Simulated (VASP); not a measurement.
# SnO (P4/nmm) in VASP: a series of runs

The runs below take SnO through single point, with PBE.

Program: VASP 6.6.1. These are calculated values, not measurements. Logs are shortened: lines on timing, memory, paths and dates and some standing lists are left out, and cuts for length are marked.

**1. The cell of the first run**

Symmetry: P4/nmm, No. 129, tetragonal system. Conventional cell: a = 3.832 Å, b = 3.832 Å, c = 4.883 Å, α = 90.00°, β = 90.00°, γ = 90.00°. Sn (site symmetry 4mm) has 4 O at 2.24 Å within 3.0 Å. Within 3.0 Å of O (site symmetry -4m2) lie 4 Sn at 2.24 Å and 4 O at 2.71 Å.

**2. Single point, PBE**

Contents of INCAR:

```
  ALGO = Normal
  EDIFF = 1E-6
  ENCUT = 600
  GGA = PE
  GGA_COMPAT = F
  ISIF = 2
  ISMEAR = 0
  LASPH = T
  LCHARG = F
  LREAL = F
  LWAVE = F
  NBANDS = 28
  NELM = 120
  PREC = Accurate
  SIGMA = 0.01
```

Contents of KPOINTS:

```
k-points
0
Gamma
  6 6 4
```

Contents of POSCAR:

```
SnO
1.0
    3.8320695660      0.0000000000      0.0000000000
    0.0000000000      3.8320695660      0.0000000000
    0.0000000000      0.0000000000      4.8834524180
Sn O
2 2
Direct
    0.5000000000      0.0000000000      0.2369000000
    0.0000000000      0.5000000000      0.7631000000
    0.0000000000      0.0000000000      0.0000000000
    0.5000000000      0.5000000000      0.0000000000
```

Potentials or basis: VASP PAW PBE potentials, release 64 (Sn_d, O).

Started as:

```
$ cat potpaw_PBE.64/Sn_d/POTCAR potpaw_PBE.64/O/POTCAR > POTCAR
$ mpirun -np 1 vasp_std > vasp.out
```

OUTCAR:

```text
EDIFF = 1E-6
   ENCUT = 600
   GGA = PE
   ISIF = 2
   ISMEAR = 0
   LASPH = T
   LREAL = F
   NELM = 120
   PREC = Accurate

 ion  position               nearest neighbor table
   1  0.500  0.000  0.237-   3 2.24   4 2.24   4 2.24   3 2.24   2 3.56   2 3.56   2 3.56   2 3.56
                             2 3.73   2 3.73   2 3.73   2 3.73
   2  0.000  0.500  0.763-   3 2.24   4 2.24   3 2.24   4 2.24   1 3.56   1 3.56   1 3.56   1 3.56
                             1 3.73   1 3.73   1 3.73   1 3.73
   3  0.000  0.000  0.000-   1 2.24   2 2.24   2 2.24   1 2.24
   4  0.500  0.500  0.000-   1 2.24   2 2.24   1 2.24   2 2.24

  LATTYP: Found a simple tetragonal cell.
 ALAT       =     3.8320695660
 C/A-ratio  =     1.2743642395

  Lattice vectors:

 A1 = (   3.8320695660,   0.0000000000,   0.0000000000)
 A2 = (   0.0000000000,   3.8320695660,   0.0000000000)
 A3 = (   0.0000000000,   0.0000000000,   4.8834524180)

Analysis of symmetry for initial positions (statically):
=====================================================================
 Subroutine PRICEL returns:
 Original cell was already a primitive cell.

 Routine SETGRP: Setting up the symmetry group for a
 simple tetragonal supercell.

 Subroutine GETGRP returns: Found 16 space group operations
 (whereof  8 operations were pure point group operations)
 out of a pool of 16 trial point group operations.

The static configuration has the point symmetry D_2d.
 The point group associated with its full space group is D_4h.

Analysis of symmetry for dynamics (positions and initial velocities):
=====================================================================
 Subroutine PRICEL returns:
 Original cell was already a primitive cell.

 Routine SETGRP: Setting up the symmetry group for a
 simple tetragonal supercell.

 Subroutine GETGRP returns: Found 16 space group operations
 (whereof  8 operations were pure point group operations)
 out of a pool of 16 trial point group operations.

The dynamic configuration has the point symmetry D_2d.
 The point group associated with its full space group is D_4h.

 Subroutine INISYM returns: Found 16 space group operations
 (whereof  8 operations are pure point group operations),
 and found     1 'primitive' translations

----------------------------------------------------------------------------------------

                                     Primitive cell

  volume of cell :      71.7123

  direct lattice vectors                    reciprocal lattice vectors
     3.832069566  0.000000000  0.000000000     0.260955597  0.000000000  0.000000000
     0.000000000  3.832069566  0.000000000     0.000000000  0.260955597  0.000000000
     0.000000000  0.000000000  4.883452418     0.000000000  0.000000000  0.204773163

  length of vectors
     3.832069566  3.832069566  4.883452418     0.260955597  0.260955597  0.204773163

  position of ions in fractional coordinates (direct lattice)
     0.500000000  0.000000000  0.236900000
     0.000000000  0.500000000  0.763100000
     0.000000000  0.000000000  0.000000000
     0.500000000  0.500000000  0.000000000

  ion indices of the primitive-cell ions
   primitive index   ion index
                 1           1
                 2           2
                 3           3
                 4           4

----------------------------------------------------------------------------------------

 KPOINTS: k-points

Automatic generation of k-mesh.
 Grid dimensions read from file:
 generate k-points for:    6    6    4

 Generating k-lattice:

  Cartesian coordinates                     Fractional coordinates (reciprocal lattice)
     0.043492599  0.000000000  0.000000000     0.166666667  0.000000000  0.000000000
     0.000000000  0.043492599  0.000000000     0.000000000  0.166666667  0.000000000
     0.000000000  0.000000000  0.051193291     0.000000000  0.000000000  0.250000000

  Length of vectors
     0.043492599  0.043492599  0.051193291

  Shift w.r.t. Gamma in fractional coordinates (k-lattice)
     0.000000000  0.000000000  0.000000000

 Subroutine IBZKPT returns following result:
 ===========================================

 Found     30 irreducible k-points:

 Following reciprocal coordinates:
            Coordinates               Weight
  0.000000  0.000000  0.000000      1.000000
  0.166667  0.000000  0.000000      4.000000
  0.333333  0.000000  0.000000      4.000000
  0.500000  0.000000  0.000000      2.000000
  0.166667  0.166667  0.000000      4.000000
  0.333333  0.166667  0.000000      8.000000
[... 16 lines left out ...]
  0.333333  0.000000  0.500000      4.000000
  0.500000  0.000000  0.500000      2.000000
 [... further k-points ...]
   k-points           NKPTS =     30   k-points in BZ     NKDIM =     30   number of bands    NBANDS=     28
   number of dos      NEDOS =    301   number of ions     NIONS =      4
   total plane-waves  NPLWV =  40960
   dimension x,y,z NGX =    32 NGY =   32 NGZ =   40
   dimension x,y,z NGXF=    64 NGYF=   64 NGZF=   80
   ions per type =               2   2
   NGX,Y,Z   is equivalent  to a cutoff of  13.88, 13.88, 13.62 a.u.
   NGXF,Y,Z  is equivalent  to a cutoff of  27.76, 27.76, 27.23 a.u.
 SYSTEM =  unknown system
   PREC   = accura    normal or accurate (medium, high low for compatibility)
   ISTART =      0    job   : 0-new  1-cont  2-samecut
   ICHARG =      2    charge: 1-file 2-atom 10-const
   ISPIN  =      1    spin polarized calculation?
   LNONCOLLINEAR =      F non collinear calculations
   LSORBIT =      F    spin-orbit coupling
   LASPH  =      T    aspherical Exc in radial PAW
   ENCUT  =  600.0 eV  44.10 Ry    6.64 a.u.   7.65  7.65  9.75*2*pi/ulx,y,z
   NELM   =    120;   NELMIN=  2; NELMDL= -5     # of ELM steps
   EDIFF  = 0.1E-05   stopping-criterion for ELM
   LREAL  =      F    real-space projection
   EDIFFG = 0.1E-04   stopping-criterion for IOM
   NSW    =      0    number of steps for IOM
   IBRION =     -1    ionic relax: 0-MD 1-quasi-New 2-CG
   NFREE  =      0    steps in history (QN), initial steepest desc. (CG)
   ISIF   =      2    stress and relaxation
   ISYM   =      2    0-nonsym 1-usesym 2-fastsym
   POTIM  = 0.5000    time-step for ionic-motion
   TEBEG  =    0.0;   TEEND  =   0.0 temperature during run
   PSTRESS=    0.0 pullay stress
   NELECT =      40.0000    total number of electrons
   NUPDOWN=      -1.0000    fix difference up-down
   EMIN   =  10.00;   EMAX   =-10.00  energy-range for DOS
   EFERMI =   0.00;   METHOD = LEGACY
   ISMEAR =     0;   SIGMA  =   0.01  broadening in eV -4-tet -1-fermi 0-gaus
   EFERMI_NEDOS =   21; number of points for ismear=-14 and -15
   IALGO  =     38    algorithm
   IMIX   =      4    mixing-type and parameters
     AMIX     =   0.40;   BMIX     =  1.00
     AMIX_MAG =   1.60;   BMIX_MAG =  1.00
  volume/ion in A,a.u.               =      17.93       120.98
  Fermi-wavevector in a.u.,A,eV,Ry     =   1.347608  2.546610 24.708824  1.816047
  Thomas-Fermi vector in A             =   2.475345
   LORBIT       =      0    0 simple, 1 ext, 2 COOP (PROOUT), +10 PAW based schemes
   GGA     = PE    functional components
   LHFCALC =     F    Hartree Fock is set to
   AEXX    =    0.0000 exact exchange contribution
   IVDW    =     0    specifies the selected vdW correction
   LEPSILON=     F    determine dielectric tensor
   LRPA    =     F    only Hartree local field effects (RPA)
 non-spin polarized calculation
 Gauss-broadening in eV      SIGMA  =   0.01
  energy-cutoff  :      600.00
  volume of cell :       71.71
 maximum number of plane-waves:      2417
 NGX is ok and might be reduce to    32

 number of electron      40.0000003 magnetization

 Free energy of the ion-electron system (eV)
  ---------------------------------------------------
  ext. energy  EPLUGINS =         0.00000000
  ---------------------------------------------------
  free energy    TOTEN  =       -22.70864774 eV

  energy without entropy =      -22.70864774  energy(sigma->0) =      -22.70864774

 E-fermi :   6.9180     XC(G=0): -10.1331

 val. band max:        6.8526011207   @ k =   0.0000   0.0000   0.0000
 cond. band min:       7.0179929704   @ k =   0.5000   0.5000   0.0000
 fundamental gap:      0.1653918497
 Fermi energy:         6.9180129940

 k-point     1 :       0.0000    0.0000    0.0000
  band No.  band energies     occupation
      1     -15.0718      2.00000
      2     -14.6677      2.00000
      3     -14.6677      2.00000
      4     -14.6672      2.00000
      5     -14.6300      2.00000
      6     -14.6187      2.00000
[... 20 lines left out ...]
     27      13.6146      0.00000
     28      14.0628      0.00000

 k-point     2 :       0.1667    0.0000    0.0000
  band No.  band energies     occupation
      1     -15.0570      2.00000
      2     -14.6794      2.00000
      3     -14.6627      2.00000
      4     -14.6618      2.00000
      5     -14.6331      2.00000
      6     -14.6321      2.00000
[... 20 lines left out ...]
     27      13.8993      0.00000
     28      15.8671      0.00000

 k-point     3 :       0.3333    0.0000    0.0000
  band No.  band energies     occupation
      1     -15.0157      2.00000
      2     -14.8203      2.00000
      3     -14.6485      2.00000
      4     -14.6485      2.00000
      5     -14.6359      2.00000
      6     -14.6300      2.00000
[... 20 lines left out ...]
     27      14.3848      0.00000
     28      17.0918      0.00000

 k-point     4 :       0.5000    0.0000    0.0000
  band No.  band energies     occupation
      1     -14.9418      2.00000
      2     -14.9418      2.00000
      3     -14.6393      2.00000
      4     -14.6393      2.00000
      5     -14.6331      2.00000
      6     -14.6331      2.00000
[... 578 lines left out ...]
     27      14.9927      0.00000
     28      16.1215      0.00000

 k-point    23 :       0.3333    0.0000    0.5000
  band No.  band energies     occupation
      1     -15.0166      2.00000
      2     -14.8448      2.00000
      3     -14.6639      2.00000
      4     -14.6547      2.00000
      5     -14.6329      2.00000
      6     -14.6319      2.00000
[... 20 lines left out ...]
     27      15.2705      0.00000
     28      16.9931      0.00000

 k-point    24 :       0.5000    0.0000    0.5000
  band No.  band energies     occupation
      1     -14.9560      2.00000
      2     -14.9560      2.00000
      3     -14.6671      2.00000
      4     -14.6671      2.00000
      5     -14.6271      2.00000
      6     -14.6271      2.00000
[... 20 lines left out ...]
     27      15.8212      0.00000
     28      15.8212      0.00000

 [... further k-points ...]

------------------------ aborting loop because EDIFF is reached ----------------------------------------

  FORCE on cell =-STRESS in cart. coord.  units (eV):
  Direction    XX          YY          ZZ          XY          YZ          ZX
  --------------------------------------------------------------------------------------
  -------------------------------------------------------------------------------------
  Total        1.1299819      1.1299819      0.8975267      0.0000000      0.0000000      0.0000000
  in kB       25.2457529     25.2457529     20.0523028      0.0000000      0.0000000      0.0000000
  external PRESSURE =      23.5146028 kB  Pullay stress =       0.0000000 kB

 VOLUME and BASIS-vectors are now :
 -----------------------------------------------------------------------------
  energy-cutoff  :      600.00
  volume of cell :       71.71
      direct lattice vectors                 reciprocal lattice vectors
     3.832069566  0.000000000  0.000000000     0.260955597  0.000000000  0.000000000
     0.000000000  3.832069566  0.000000000     0.000000000  0.260955597  0.000000000
     0.000000000  0.000000000  4.883452418     0.000000000  0.000000000  0.204773163

 POSITION                                       TOTAL-FORCE (eV/Angst)
 -----------------------------------------------------------------------------------
      1.91603      0.00000      1.15689        -0.000000     -0.000000      0.209332
      0.00000      1.91603      3.72656         0.000000      0.000000     -0.209332
      0.00000      0.00000      0.00000         0.000000      0.000000      0.000000
      1.91603      1.91603      0.00000         0.000000     -0.000000      0.000000
 -----------------------------------------------------------------------------------
    total drift:                                0.000000     -0.000000      0.000000

  FREE ENERGIE OF THE ION-ELECTRON SYSTEM (eV)
  ---------------------------------------------------
  free  energy   TOTEN  =       -22.7086477370 eV

  energy  without entropy=      -22.7086477370  energy(sigma->0) =      -22.70864774
```

Wall time 40 s (1 thread of Intel Xeon (Emerald Rapids), shared host); peak memory 0.22 GiB.

Results:

| Quantity | Value |
| --- | --- |
| Free energy | -22.7086 eV |
| Pressure | 2.4 GPa |
| Largest force | 0.209 eV/Å |
| Band gap on the k mesh | 0.17 eV (least direct gap 2.02 eV) |

Forces on the atoms (eV/Å):
```
Sn   0.000  0.000  0.209
Sn   0.000  0.000 -0.209
O    0.000  0.000  0.000
O    0.000  0.000  0.000
```

Stress tensor (GPa, compression positive):
```
2.52 0.00 0.00
0.00 2.52 0.00
0.00 0.00 2.01
```

Caveat: semilocal functionals underestimate gaps, and a narrow one can read as zero; spin-orbit coupling is left out, which moves the levels of the heavy elements. A k mesh can miss the band edges.

**3. Single point, PBE**

This run uses another cell than the first one, of 18.39 Å³/atom.

Contents of INCAR:

```
SYSTEM = SnO
  PREC = Accurate
  ENCUT = 600
  EDIFF = 1E-6
  ISMEAR = 0
  SIGMA = 0.01
  LREAL = .False.
  LASPH = .True.
  NELM = 120
  ALGO = Normal
  ISIF = 2
  LWAVE = .False.
  LCHARG = .True.
  GGA = PE
  LELF = .True.
  LVHAR = .True.
  NBANDS = 28
  GGA_COMPAT = .False.
```

Contents of KPOINTS:

```
Automatic mesh
0
Gamma
  6 6 4
  0 0 0
```

Contents of POSCAR:

```
SnO
1.0
    3.8649644759      0.0000000000      0.0000000000
    0.0000000000      3.8649644759      0.0000000000
    0.0000000000      0.0000000000      4.9253725149
Sn O
2 2
Direct
    0.5000000000      0.0000000000      0.2369000000
    0.0000000000      0.5000000000      0.7631000000
    0.0000000000      0.0000000000      0.0000000000
    0.5000000000      0.5000000000      0.0000000000
```

Potentials or basis: VASP PAW PBE potentials, release 64 (Sn_d, O).

Started as:

```
$ cat potpaw_PBE.64/Sn_d/POTCAR potpaw_PBE.64/O/POTCAR > POTCAR
$ mpirun -np 1 vasp_std > vasp.out
```

Run time: 45 s. Hardware: 1 thread of Intel Xeon (Emerald Rapids), shared host; peak memory 0.22 GiB.

It converged, with:

```yaml
Free_energy: -22.7245 eV
Pressure: 0.0 GPa
Largest_force: 0.127 eV/Å
Band_gap_on_the_k_mesh: 0.26 eV (least direct gap 2.02 eV)
```

Forces in eV/Å, atoms in the order of the input:
```
Sn   0.000  0.000 -0.127
Sn   0.000  0.000  0.127
O    0.000  0.000  0.000
O    0.000  0.000  0.000
```

Levels at points of the mesh, in eV from the valence-band top:
| k point | band 17 | band 18 | band 19 | band 20 | band 21 | band 22 | band 23 | band 24 |
| --- | --- | --- | --- | --- | --- | --- | --- | --- |
| (0.00, 0.00, 0.00) | -3.17 | -2.88 | -2.88 | 0.00 | 2.02 | 4.38 | 4.69 | 4.69 |
| (0.50, 0.00, 0.00) | -4.48 | -4.48 | -2.47 | -2.47 | 3.13 | 3.13 | 5.83 | 5.83 |
| (0.50, 0.50, 0.00) | -2.24 | -2.24 | -1.80 | -1.80 | 0.26 | 0.26 | 4.53 | 4.53 |
| (0.00, 0.00, 0.50) | -3.24 | -2.90 | -2.90 | -1.98 | 1.75 | 3.06 | 3.06 | 3.67 |
| (0.50, 0.00, 0.50) | -4.44 | -4.44 | -1.58 | -1.58 | 2.56 | 2.56 | 5.39 | 5.39 |
| (0.50, 0.50, 0.50) | -2.53 | -2.53 | -2.24 | -2.24 | 2.46 | 2.46 | 3.95 | 3.95 |

Caveat: semilocal functionals underestimate gaps, and a narrow one can read as zero; spin-orbit coupling is left out, which moves the levels of the heavy elements.

**4. Single point, PBE**

This run uses another cell than the first one, of 18.86 Å³/atom.

Contents of INCAR:

```
SYSTEM = SnO
PREC = Accurate
ENCUT = 600
EDIFF = 1E-6
ISMEAR = 0
SIGMA = 0.01
LREAL = .False.
LASPH = .True.
NELM = 120
ALGO = Normal
ISIF = 2
LWAVE = .False.
LCHARG = .False.
GGA = PE
NBANDS = 28
GGA_COMPAT = .False.
```

Contents of KPOINTS:

```
regular mesh
0
Gamma
  6 6 4
  0 0 0
```

Contents of POSCAR:

```
SnO
1.0
    3.8973087786      0.0000000000      0.0000000000
    0.0000000000      3.8973087786      0.0000000000
    0.0000000000      0.0000000000      4.9665909376
Sn O
2 2
Direct
    0.5000000000      0.0000000000      0.2369000000
    0.0000000000      0.5000000000      0.7631000000
    0.0000000000      0.0000000000      0.0000000000
    0.5000000000      0.5000000000      0.0000000000
```

Started as:

```
$ cat potpaw_PBE.64/Sn_d/POTCAR potpaw_PBE.64/O/POTCAR > POTCAR
$ mpirun -np 1 vasp_std > vasp.out
```

It took 51 s on 1 thread of Intel Xeon (Emerald Rapids), shared host; peak memory 0.22 GiB.

The run converged. Its results:

- Free energy: -22.7150 eV
- Pressure: -2.0 GPa
- Largest force: 0.434 eV/Å
- Band gap on the k mesh: 0.34 eV (least direct gap 1.99 eV)

Forces in eV/Å, atoms in the order of the input:
```
Sn   0.000  0.000 -0.434
Sn   0.000  0.000  0.434
O    0.000  0.000  0.000
O    0.000  0.000  0.000
```

Stress tensor (GPa, compression positive):
```
-2.15  0.00  0.00
 0.00 -2.15  0.00
 0.00  0.00 -1.67
```

Levels at points of the mesh, in eV from the valence-band top:
```tsv
k point	band 18	band 19	band 20	band 21	band 22	band 23
(0.00, 0.00, 0.00)	-2.70	-2.70	0.00	1.99	4.41	4.68
(0.50, 0.00, 0.00)	-4.26	-2.35	-2.35	3.11	3.11	5.78
(0.50, 0.50, 0.00)	-2.08	-1.75	-1.75	0.34	0.34	4.56
(0.00, 0.00, 0.50)	-2.72	-2.72	-1.85	1.78	3.11	3.11
(0.50, 0.00, 0.50)	-4.23	-1.49	-1.49	2.56	2.56	5.36
(0.50, 0.50, 0.50)	-2.45	-2.08	-2.08	2.52	2.52	3.92
```

Caveat: semilocal functionals underestimate gaps, and a narrow one can read as zero; spin-orbit coupling is left out, which moves the levels of the heavy elements. A k mesh can miss the band edges.

**5. The runs side by side**

| cell | gap on the mesh (eV) | pressure (GPa) | largest force (eV/Å) |
| --- | --- | --- | --- |
| a = 3.832, b = 3.832, c = 4.883 Å, 4 atoms | 0.17 | 2.4 | 0.21 |
| a = 3.865, b = 3.865, c = 4.925 Å, 4 atoms | 0.26 | 0.0 | 0.13 |
| a = 3.897, b = 3.897, c = 4.967 Å, 4 atoms | 0.34 | -2.0 | 0.43 |

Alike in all rows: task single point; level PBE; potentials or basis VASP PAW PBE potentials, release 64 (Sn_d, O); no spin polarisation; k mesh 6 × 6 × 4; cutoff (eV) 600; smearing gaussian 0.01 eV.

Caveats: semilocal functionals underestimate gaps, and a narrow one can read as zero; spin-orbit coupling is left out, which moves the levels of the heavy elements.

Total energies depend on the potentials used, so only differences within one code and one set of settings carry meaning.
